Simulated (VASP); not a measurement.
**W: relaxation of cell and atoms with PBE**

Crystal: W.

```
W
1.0
     0.00000   -3.18356    0.00000
    -3.18356    0.00000    0.00000
     0.00000    0.00000   -3.18356
W
2
Direct
  0.46533 0.50481 0.48808
  0.03467 0.99519 0.01192
```

```yaml
Program: VASP 6.6.1
Task: relaxation of cell and atoms
Functional: PBE
Potentials_or_basis: VASP PAW PBE potentials, release 64 (W_sv)
Cutoff: 600 eV
k_mesh: 10 × 10 × 10
Occupations: gaussian, width 0.15 eV
Spin: no spin polarisation
Dipole_correction: no
Further_INCAR_settings: ALGO = Fast; EDIFF = 1e-06; IBRION = 2; EDIFFG = -0.01; NSW = 100; ISIF = 3
```

```json
{"Relaxed volume": "16.17 Å³/atom", "Relaxed cell": "a = 3.185 Å, b = 3.186 Å, c = 3.186 Å, α = 90.00°, β = 90.01°, γ = 90.00°", "Space group after relaxing (to 0.1 Å)": "Im-3m (No. 229)", "Energy gained by relaxing": "143.4 meV/atom", "Ionic steps": "10", "Pressure after relaxing": "-0.1 GPa", "Band gap on the k mesh": "zero (bands 14 and 15 overlap by 1.14 eV)"}
```

Forces on the atoms (eV/Å):
```
W    0.000  0.003  0.000
W    0.000 -0.003  0.000
```

Stress tensor (GPa, compression positive):
```
-0.09 -0.01  0.00
-0.01 -0.01  0.02
 0.00  0.02 -0.09
```

The path:
```tsv
step	energy change (eV)	largest force (eV/Å)	pressure (GPa)	volume (Å³)
1	0.0000	2.4233	6.15	32.27
2	-0.0648	0.0139	-21.85	35.24
3	-0.1713	0.9069	-11.50	33.83
4	-0.2168	0.9139	11.00	31.33
5	-0.2837	0.0281	-0.01	32.34
6	-0.2837	0.0215	0.30	32.31
7	-0.2866	0.0574	0.00	32.33
8	-0.2867	0.0528	0.03	32.33
9	-0.2868	0.0162	-0.05	32.34
10	-0.2868	0.0026	-0.07	32.34
```

Final structure:
```
W
1.0
    -0.00012   -3.18543    0.00025
    -3.18622   -0.00011   -0.00008
    -0.00008    0.00023   -3.18624
W
2
Direct
  0.50006 0.50000 0.50001
  0.99994 0.00000 0.99999
```

Levels at points of the mesh, in eV from the Fermi level:
| k point | band 10 | band 11 | band 12 | band 13 | band 14 | band 15 | band 16 | band 17 | band 18 |
| --- | --- | --- | --- | --- | --- | --- | --- | --- | --- |
| (0.00, 0.00, 0.00) | -5.67 | -5.67 | -1.20 | -1.19 | -1.19 | 2.21 | 2.22 | 5.02 | 5.03 |
| (0.50, 0.00, 0.00) | -5.17 | -2.72 | -2.71 | -0.52 | -0.52 | -0.52 | -0.52 | 1.33 | 1.33 |
| (0.00, 0.50, 0.00) | -5.17 | -2.72 | -2.72 | -0.52 | -0.52 | -0.52 | -0.52 | 1.33 | 1.33 |
| (0.00, 0.00, 0.50) | -5.17 | -2.72 | -2.72 | -0.52 | -0.52 | -0.52 | -0.52 | 1.33 | 1.33 |
| (0.50, 0.50, 0.00) | -6.15 | -3.47 | -3.47 | 0.61 | 0.62 | 2.10 | 2.10 | 3.05 | 3.05 |
| (0.00, 0.50, 0.50) | -6.15 | -3.47 | -3.47 | 0.61 | 0.61 | 2.09 | 2.09 | 3.05 | 3.05 |
| (0.50, 0.00, 0.50) | -6.15 | -3.47 | -3.47 | 0.61 | 0.62 | 2.10 | 2.10 | 3.05 | 3.05 |
| (0.50, 0.50, 0.50) | -2.92 | -2.92 | -2.92 | -2.92 | -2.92 | 3.21 | 3.21 | 3.21 | 3.21 |

It took 64 min on 1 thread of Intel Xeon 8259CL, on a shared host, peak memory 0.44 GiB.

Caveat: spin-orbit coupling is left out, which moves the levels of the heavy elements.
